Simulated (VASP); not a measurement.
Here is a VASP 6.6.1 calculation.

The input INCAR:

```
ALGO     = Normal         # electronic algorithm
EDIFF    = 1E-6           # SCF threshold, eV
ENCUT    = 500            # plane-wave cutoff, eV
GGA      = PE             # functional
GGA_COMPAT= F            
ISIF     = 2              # what is computed and relaxed
ISMEAR   = 0              # smearing method
IVDW     = 13             # dispersion correction
LASPH    = T              # aspherical terms in the spheres
LCHARG   = T              # write CHGCAR
LELF     = T              # ELF
LREAL    = F              # projectors in reciprocal space
LVHAR    = T            
LWAVE    = F              # write WAVECAR
NBANDS   = 11             # bands
NELM     = 120            # most SCF steps
PREC     = Accurate       # precision mode
SIGMA    = 0.1            # smearing width, eV
```

File KPOINTS:

```
k-points
0
Gamma
  18 18 18
```

The input POSCAR:

```
Pt
1.0
    0.0000000000      1.9667132367      1.9667132367
    1.9667132367      0.0000000000      1.9667132367
    1.9667132367      1.9667132367      0.0000000000
Pt
1
Direct
    0.0000000000      0.0000000000      0.0000000000
```

Potentials or basis: VASP PAW PBE potentials, release 64 (Pt).

Command:

```sh
$ cat potpaw_PBE.64/Pt/POTCAR > POTCAR
$ mpirun -np 1 vasp_std > vasp.out
```

(1) Predict the band gap on the k mesh.

(2) What does it give for the pressure?

Answers

(1) zero (bands 5 and 6 overlap by 2.20 eV).

(2) -0.5 GPa.

Caveat: spin-orbit coupling is left out, which moves the levels of the heavy elements.

Time and hardware: the PBE+D4 single point behind this took 48 s (wall time) on one MPI rank of Intel Xeon 8481C. The host was shared with other jobs.
